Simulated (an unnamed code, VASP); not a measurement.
# W in VASP and in the unnamed code

File INCAR:

```
SYSTEM = W
PREC     = Accurate       ! precision mode
ENCUT    = 520            ! plane-wave cutoff, eV
EDIFF    = 1E-6           ! SCF threshold, eV
ISMEAR   = -1             ! smearing method
SIGMA    = 0.1            ! smearing width, eV
LREAL    = .FALSE.        ! projectors in reciprocal space
LASPH    = .TRUE.         ! aspherical terms in the spheres
NELM     = 100            ! most SCF steps
ALGO     = Normal         ! electronic algorithm
ISIF     = 2              ! what is computed and relaxed
LWAVE    = .FALSE.        ! write WAVECAR
LCHARG   = .FALSE.        ! write CHGCAR
LDIPOL   = .TRUE.       
IDIPOL   = 3            
DIPOL    = 0.5 0.5 0.500
NBANDS   = 43             ! bands
```

File KPOINTS:

```
regular mesh
0
G
  12 12 1
  0 0 0
```

File POSCAR:

```
W
1.0
    3.1348743764      0.0000000000      0.0000000000
    0.0000000000      3.1348743764      0.0000000000
    0.0000000000      0.0000000000     22.2697000000
W
5
Direct
    0.0000000000      0.0000000000      0.3592314053
    0.5000000000      0.5000000000      0.4296157024
    0.0000000000      0.0000000000      0.5000000000
    0.5000000000      0.5000000000      0.5703842976
    0.0000000000      0.0000000000      0.6407685947
```

Input for the unnamed code:

```yaml
crystal:
  lattice:
    - [3.1348743764, 0.0, 0.0]
    - [0.0, 3.1348743764, 0.0]
    - [0.0, 0.0, 22.2697]
  atoms:
    - { symbol: W, position: [0.0, 0.0, 0.3592314053] }
    - { symbol: W, position: [0.5, 0.5, 0.4296157024] }
    - { symbol: W, position: [0.0, 0.0, 0.5] }
    - { symbol: W, position: [0.5, 0.5, 0.5703842976] }
    - { symbol: W, position: [0.0, 0.0, 0.6407685947] }
kpoints:
  mp_grid: { grid: [12, 12, 1] }
scf:
  occupations: { method: fermi_dirac, width: 0.1 }
hamiltonian:
  xc: lda
  pseudopotentials: { kind: all_electron, lapw: { basis_error: 0.001 } }
output:
  forces: true
  stress: true
  eigenvalues: true
  populations: true
  dos: { projected: true, de: 0.2, e_range: [-14, 8] }
efield:
  axis: 3
  amplitude: 0
  dipole_correction: true
```

Alike in both runs: task single point; functional LDA; k mesh 12 × 12 × 1; occupations fermi-dirac, width 0.1 eV; no spin polarisation.

```csv
,VASP,unnamed code
version,VASP 6.6.1,unnamed code
potentials or method,"VASP PAW LDA potentials, release 64 (W_sv), cutoff 520 eV","all-electron LAPW, scalar-relativistic"
```

|  | VASP | unnamed code | unnamed code less VASP |
| --- | --- | --- | --- |
| rms of the force components (eV/Å) | 0.838 | 0.860 | +0.0218 |

LDA's correlation is that of Perdew and Zunger in VASP and of Perdew and Wang (1992) in the unnamed code. Atom by atom the forces differ by 0.038 eV/Å (rms over components). The unnamed code ran all-electron here, and VASP with PAW potentials.

Spin-orbit coupling is off throughout.

Run times:

- unnamed code: 169 s of wall time on 2 threads of an Intel Xeon Platinum 8488C (Sapphire Rapids), started by `dft run input.yaml --threads 2 --pin off --max-ram 4096MiB --backend cpu --events-out ev --progress --plain --runs-dir out`.

Each run was timed once on a shared host, so it is rough. A run may also have computed things that aren't shown. The unnamed code was a development build.
